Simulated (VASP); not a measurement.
# InSb in VASP: notebook

The runs below take InSb through single point, with PBE+D3(BJ).

Everything below comes from runs of VASP 6.6.1. Logs are shortened: lines on timing, memory, paths and dates and some standing lists are left out, and cuts for length are marked.

### Step 1. The cell of the first run

The cell holds a slab with vacuum, 2 atoms: a = 4.355 Å, b = 4.355 Å, c = 28.000 Å, α = 90.00°, β = 90.00°, γ = 120.00°.

### Step 2. Single point, PBE+D3(BJ)

File INCAR:

```
  PREC = Accurate
  ENCUT = 400
  EDIFF = 1E-6
  ISMEAR = 0
  SIGMA = 0.02
  LREAL = False
  LASPH = True
  NELM = 120
  ALGO = Normal
  ISIF = 2
  LWAVE = False
  LCHARG = False
  LDIPOL = True
  IDIPOL = 3
  DIPOL = 0.5 0.5 0.500
  GGA = PE
  IVDW = 12
  NBANDS = 16
  GGA_COMPAT = False
  NELMDL = -8
```

File KPOINTS:

```
regular mesh
0
Gamma
  9 9 1
```

File POSCAR:

```
InSb
1.0
    4.3550000000      0.0000000000      0.0000000000
   -2.1775000000      3.7715406335      0.0000000000
    0.0000000000      0.0000000000     28.0000000000
In Sb
1 1
Direct
    0.3333333333      0.6666666667      0.5088928571
    0.6666666667      0.3333333333      0.4911071429
```

Potentials or basis: VASP PAW PBE potentials, release 64 (In_d, Sb).

On the command line:

```
$ cat potpaw_PBE.64/In_d/POTCAR potpaw_PBE.64/Sb/POTCAR > POTCAR
$ mpirun -np 1 vasp_std > vasp.out
```

OUTCAR:

```text
PREC = Accurate
   ENCUT = 400
   EDIFF = 1E-6
   ISMEAR = 0
   LREAL = False
   LASPH = True
   NELM = 120
   ISIF = 2
   GGA = PE
   IVDW = 12
   NELMDL = -8
 IVDW          = 12

 ion  position               nearest neighbor table
   1  0.333  0.667  0.509-   2 2.56   2 2.56   2 2.56
   2  0.667  0.333  0.491-   1 2.56   1 2.56   1 2.56

  LATTYP: Found a hexagonal cell.
 ALAT       =     4.3550000000
 C/A-ratio  =     6.4293915040

  Lattice vectors:

 A1 = (   4.3550000000,   0.0000000000,   0.0000000000)
 A2 = (  -2.1775000000,   3.7715406335,   0.0000000000)
 A3 = (   0.0000000000,   0.0000000000,  28.0000000000)

Analysis of symmetry for initial positions (statically):
=====================================================================
 Subroutine PRICEL returns:
 Original cell was already a primitive cell.

 Routine SETGRP: Setting up the symmetry group for a
 hexagonal supercell.

 Subroutine GETGRP returns: Found  6 space group operations
 (whereof  6 operations were pure point group operations)
 out of a pool of 24 trial point group operations.

The static configuration has the point symmetry C_3v.

Analysis of symmetry for dynamics (positions and initial velocities):
=====================================================================
 Subroutine PRICEL returns:
 Original cell was already a primitive cell.

 Routine SETGRP: Setting up the symmetry group for a
 hexagonal supercell.

 Subroutine GETGRP returns: Found  6 space group operations
 (whereof  6 operations were pure point group operations)
 out of a pool of 24 trial point group operations.

The dynamic configuration has the point symmetry C_3v.

 Subroutine INISYM returns: Found  6 space group operations
 (whereof  6 operations are pure point group operations),
 and found     1 'primitive' translations

----------------------------------------------------------------------------------------

                                     Primitive cell

  volume of cell :     459.9017

  direct lattice vectors                    reciprocal lattice vectors
     4.355000000  0.000000000  0.000000000     0.229621125  0.132571818  0.000000000
    -2.177500000  3.771540633  0.000000000     0.000000000  0.265143637  0.000000000
     0.000000000  0.000000000 28.000000000     0.000000000  0.000000000  0.035714286

  length of vectors
     4.355000000  4.355000000 28.000000000     0.265143637  0.265143637  0.035714286

  position of ions in fractional coordinates (direct lattice)
     0.333333333  0.666666667  0.508892857
     0.666666667  0.333333333  0.491107143

  ion indices of the primitive-cell ions
   primitive index   ion index
                 1           1
                 2           2

----------------------------------------------------------------------------------------

 KPOINTS: regular mesh

Automatic generation of k-mesh.
 Grid dimensions read from file:
 generate k-points for:    9    9    1

 Generating k-lattice:

  Cartesian coordinates                     Fractional coordinates (reciprocal lattice)
     0.025513458  0.014730202  0.000000000     0.111111111 -0.000000000  0.000000000
     0.000000000  0.029460404  0.000000000     0.000000000  0.111111111  0.000000000
     0.000000000  0.000000000  0.035714286     0.000000000  0.000000000  1.000000000

  Length of vectors
     0.029460404  0.029460404  0.035714286

  Shift w.r.t. Gamma in fractional coordinates (k-lattice)
     0.000000000  0.000000000  0.000000000

 Subroutine IBZKPT returns following result:
 ===========================================

 Found     12 irreducible k-points:

 Following reciprocal coordinates:
            Coordinates               Weight
  0.000000  0.000000  0.000000      1.000000
  0.111111  0.000000  0.000000      6.000000
  0.222222  0.000000  0.000000      6.000000
  0.333333 -0.000000  0.000000      6.000000
  0.444444  0.000000  0.000000      6.000000
  0.111111  0.111111  0.000000      6.000000
  0.222222  0.111111  0.000000     12.000000
  0.333333  0.111111  0.000000     12.000000
  0.444444  0.111111  0.000000      6.000000
  0.222222  0.222222  0.000000      6.000000
  0.333333  0.222222  0.000000     12.000000
  0.333333  0.333333  0.000000      2.000000
   k-points           NKPTS =     12   k-points in BZ     NKDIM =     12   number of bands    NBANDS=     16
   number of dos      NEDOS =    301   number of ions     NIONS =      2
   total plane-waves  NPLWV = 150528
   dimension x,y,z NGX =    28 NGY =   28 NGZ =  192
   dimension x,y,z NGXF=    56 NGYF=   56 NGZF=  384
   ions per type =               1   1
   NGX,Y,Z   is equivalent  to a cutoff of  10.69, 10.69, 11.40 a.u.
   NGXF,Y,Z  is equivalent  to a cutoff of  21.38, 21.38, 22.80 a.u.
 SYSTEM =  unknown system
   PREC   = accura    normal or accurate (medium, high low for compatibility)
   ISTART =      0    job   : 0-new  1-cont  2-samecut
   ICHARG =      2    charge: 1-file 2-atom 10-const
   ISPIN  =      1    spin polarized calculation?
   LNONCOLLINEAR =      F non collinear calculations
   LSORBIT =      F    spin-orbit coupling
   LASPH  =      T    aspherical Exc in radial PAW
   ENCUT  =  400.0 eV  29.40 Ry    5.42 a.u.   7.10  7.10 45.66*2*pi/ulx,y,z
   NELM   =    120;   NELMIN=  2; NELMDL= -8     # of ELM steps
   EDIFF  = 0.1E-05   stopping-criterion for ELM
   LREAL  =      F    real-space projection
   EDIFFG = 0.1E-04   stopping-criterion for IOM
   NSW    =      0    number of steps for IOM
   IBRION =     -1    ionic relax: 0-MD 1-quasi-New 2-CG
   NFREE  =      0    steps in history (QN), initial steepest desc. (CG)
   ISIF   =      2    stress and relaxation
   ISYM   =      2    0-nonsym 1-usesym 2-fastsym
   POTIM  = 0.5000    time-step for ionic-motion
   TEBEG  =    0.0;   TEEND  =   0.0 temperature during run
   PSTRESS=    0.0 pullay stress
   NELECT =      18.0000    total number of electrons
   NUPDOWN=      -1.0000    fix difference up-down
   EMIN   =  10.00;   EMAX   =-10.00  energy-range for DOS
   EFERMI =   0.00;   METHOD = LEGACY
   ISMEAR =     0;   SIGMA  =   0.02  broadening in eV -4-tet -1-fermi 0-gaus
   EFERMI_NEDOS =   21; number of points for ismear=-14 and -15
   IALGO  =     38    algorithm
   IMIX   =      4    mixing-type and parameters
     AMIX     =   0.40;   BMIX     =  1.00
     AMIX_MAG =   1.60;   BMIX_MAG =  1.00
  volume/ion in A,a.u.               =     229.95      1551.78
  Fermi-wavevector in a.u.,A,eV,Ry     =   0.555833  1.050371  4.203518  0.308950
  Thomas-Fermi vector in A             =   1.589739
   LORBIT       =      0    0 simple, 1 ext, 2 COOP (PROOUT), +10 PAW based schemes
   GGA     = PE    functional components
   LHFCALC =     F    Hartree Fock is set to
   AEXX    =    0.0000 exact exchange contribution
   IVDW    =    12    specifies the selected vdW correction
   LEPSILON=     F    determine dielectric tensor
   LRPA    =     F    only Hartree local field effects (RPA)
 non-spin polarized calculation
 Gauss-broadening in eV      SIGMA  =   0.02
  energy-cutoff  :      400.00
  volume of cell :      459.90
 maximum number of plane-waves:      8421
   NGX = 15   NGY = 15   NGZ = 91

 dipolmoment           0.000000      0.000000      0.000000 electrons x Angstroem

 number of electron      18.0000004 magnetization

 dipolmoment           0.000000      0.000000     -0.048695 electrons x Angstroem

 Free energy of the ion-electron system (eV)
  ---------------------------------------------------
  ext. energy  EPLUGINS =         0.00000000
  ---------------------------------------------------
  free energy    TOTEN  =        -5.61523190 eV

  energy without entropy =       -5.61523190  energy(sigma->0) =       -5.61523190

 E-fermi :  -3.3314     XC(G=0):  -1.6553

 val. band max:       -3.4237822554   @ k =   0.0000   0.0000   0.0000
 cond. band min:      -2.0523633415   @ k =   0.0000   0.0000   0.0000
 fundamental gap:      1.3714189139
 Fermi energy:        -3.3313539922

 k-point     1 :       0.0000    0.0000    0.0000
  band No.  band energies     occupation
      1     -18.0122      2.00000
      2     -17.9729      2.00000
      3     -17.9729      2.00000
      4     -17.8168      2.00000
      5     -17.8168      2.00000
      6     -13.6334      2.00000
[... 8 lines left out ...]
     15       1.3441      0.00000
     16       1.8325      0.00000

 k-point     2 :       0.1111    0.0000    0.0000
  band No.  band energies     occupation
      1     -18.0233      2.00000
      2     -17.9648      2.00000
      3     -17.9583      2.00000
      4     -17.8195      2.00000
      5     -17.8169      2.00000
      6     -13.5182      2.00000
[... 8 lines left out ...]
     15       1.5188      0.00000
     16       1.8813      0.00000

 k-point     3 :       0.2222    0.0000    0.0000
  band No.  band energies     occupation
      1     -18.0428      2.00000
      2     -17.9446      2.00000
      3     -17.9310      2.00000
      4     -17.8259      2.00000
      5     -17.8167      2.00000
      6     -13.1811      2.00000
[... 8 lines left out ...]
     15       2.2610      0.00000
     16       2.4616      0.00000

 k-point     4 :       0.3333   -0.0000    0.0000
  band No.  band energies     occupation
      1     -18.0609      2.00000
      2     -17.9221      2.00000
      3     -17.9056      2.00000
      4     -17.8323      2.00000
      5     -17.8158      2.00000
      6     -12.6680      2.00000
[... 8 lines left out ...]
     15       3.0735      0.00000
     16       3.1702      0.00000
[... 96 lines left out ...]
 k-point    10 :       0.2222    0.2222    0.0000
  band No.  band energies     occupation
      1     -18.0602      2.00000
      2     -17.9204      2.00000
      3     -17.8944      2.00000
      4     -17.8337      2.00000
      5     -17.8176      2.00000
      6     -12.3842      2.00000
[... 8 lines left out ...]
     15       2.7763      0.00000
     16       3.0002      0.00000

 k-point    11 :       0.3333    0.2222    0.0000
  band No.  band energies     occupation
      1     -18.0645      2.00000
      2     -17.9066      2.00000
      3     -17.8892      2.00000
      4     -17.8350      2.00000
      5     -17.8193      2.00000
      6     -11.9376      2.00000
[... 8 lines left out ...]
     15       3.6219      0.00000
     16       3.8215      0.00000

 k-point    12 :       0.3333    0.3333    0.0000
  band No.  band energies     occupation
      1     -18.0634      2.00000
      2     -17.9001      2.00000
      3     -17.8908      2.00000
      4     -17.8344      2.00000
      5     -17.8221      2.00000
      6     -11.7517      2.00000
[... 8 lines left out ...]
     15       3.6671      0.00000
     16       3.6987      0.00000

------------------------ aborting loop because EDIFF is reached ----------------------------------------

 vacuum level on the upper side and lower side of the slab       (xc-potential included)        -0.269         0.256

 Edisp (eV)   -0.33176

 E8    (eV) :    -0.1708

  FORCE on cell =-STRESS in cart. coord.  units (eV):
  Direction    XX          YY          ZZ          XY          YZ          ZX
  --------------------------------------------------------------------------------------
  -------------------------------------------------------------------------------------
  Total       6.69703     6.69703     0.46995     0.00000     0.00000     0.00000
  in kB      23.33069    23.33069     1.63718     0.00000     0.00000     0.00000
  external pressure =       16.10 kB  Pullay stress =        0.00 kB

 VOLUME and BASIS-vectors are now :
 -----------------------------------------------------------------------------
  energy-cutoff  :      400.00
  volume of cell :      459.90
      direct lattice vectors                 reciprocal lattice vectors
     4.355000000  0.000000000  0.000000000     0.229621125  0.132571818  0.000000000
    -2.177500000  3.771540633  0.000000000     0.000000000  0.265143637  0.000000000
     0.000000000  0.000000000 28.000000000     0.000000000  0.000000000  0.035714286

 POSITION                                       TOTAL-FORCE (eV/Angst)
 -----------------------------------------------------------------------------------
     -0.00000      2.51436     14.24900        -0.000000      0.000000      0.983848
      2.17750      1.25718     13.75100         0.000000      0.000000     -0.983848
 -----------------------------------------------------------------------------------
    total drift:                               -0.000001     -0.000000      0.000455

  FREE ENERGIE OF THE ION-ELECTRON SYSTEM (eV)
  ---------------------------------------------------
  free  energy   TOTEN  =        -5.9469877615 eV

  energy  without entropy=       -5.9469877615  energy(sigma->0) =       -5.94698776

 vacuum level on the upper side and lower side of the slab         1.119         1.655
```

It took 2 min on 1 thread of Intel Xeon 8481C, shared host; peak memory 0.41 GiB.

Results:

```yaml
Free_energy: -5.9470 eV
Largest_force: 0.984 eV/Å
Band_gap_on_the_k_mesh: 1.37 eV
Dispersion_energy_per_atom: -0.166 eV
```

Forces on the atoms (eV/Å):
```
In   0.000  0.000  0.984
Sb   0.000  0.000 -0.984
```

Caveat: spin-orbit coupling is left out, which moves the levels of the heavy elements.

### Step 3. Single point, PBE+D3(BJ)

This run uses another cell than the first one.

File INCAR:

```
  ALGO = Normal
  DIPOL = 0.5 0.5 0.500
  EDIFF = 1E-6
  ENCUT = 400
  GGA = PE
  GGA_COMPAT = False
  IDIPOL = 3
  ISIF = 2
  ISMEAR = 0
  IVDW = 12
  LASPH = True
  LCHARG = False
  LDIPOL = True
  LREAL = False
  LWAVE = False
  NBANDS = 16
  NELM = 120
  NELMDL = -8
  PREC = Accurate
  SIGMA = 0.02
```

File KPOINTS:

```
k-points
0
Gamma
  9 9 1
```

File POSCAR:

```
InSb
1.0
    4.8780000000      0.0000000000      0.0000000000
   -2.4390000000      4.2244719196      0.0000000000
    0.0000000000      0.0000000000     28.0000000000
In Sb
1 1
Direct
    0.3333333333      0.6666666667      0.5207500000
    0.6666666667      0.3333333333      0.4792500000
```

Potentials or basis: VASP PAW PBE potentials, release 64 (In_d, Sb).

On the command line:

```
$ cat potpaw_PBE.64/In_d/POTCAR potpaw_PBE.64/Sb/POTCAR > POTCAR
$ mpirun -np 1 vasp_std > vasp.out
```

Run time: 2 min. Hardware: 1 thread of Intel Xeon 8481C, shared host; peak memory 0.46 GiB.

The run converged. Its results:

| Item | Value |
| --- | --- |
| Free energy | -6.0807 eV |
| Largest force | 1.197 eV/Å |
| Band gap on the k mesh | 0.49 eV (least direct gap 0.61 eV) |
| Dispersion energy per atom | -0.127 eV |

Forces on the atoms (eV/Å):
```
In   0.000  0.000 -1.197
Sb   0.000  0.000  1.197
```

Levels at points of the mesh, in eV from the valence-band top:
```csv
k point,band 6,band 7,band 8,band 9,band 10,band 11,band 12,band 13
"(0.00, 0.00, 0.00)",-8.83,-3.18,0.00,0.00,0.61,1.92,3.66,3.66
```

Caveat: semilocal functionals underestimate gaps, and a narrow one can read as zero; spin-orbit coupling is left out, which moves the levels of the heavy elements.
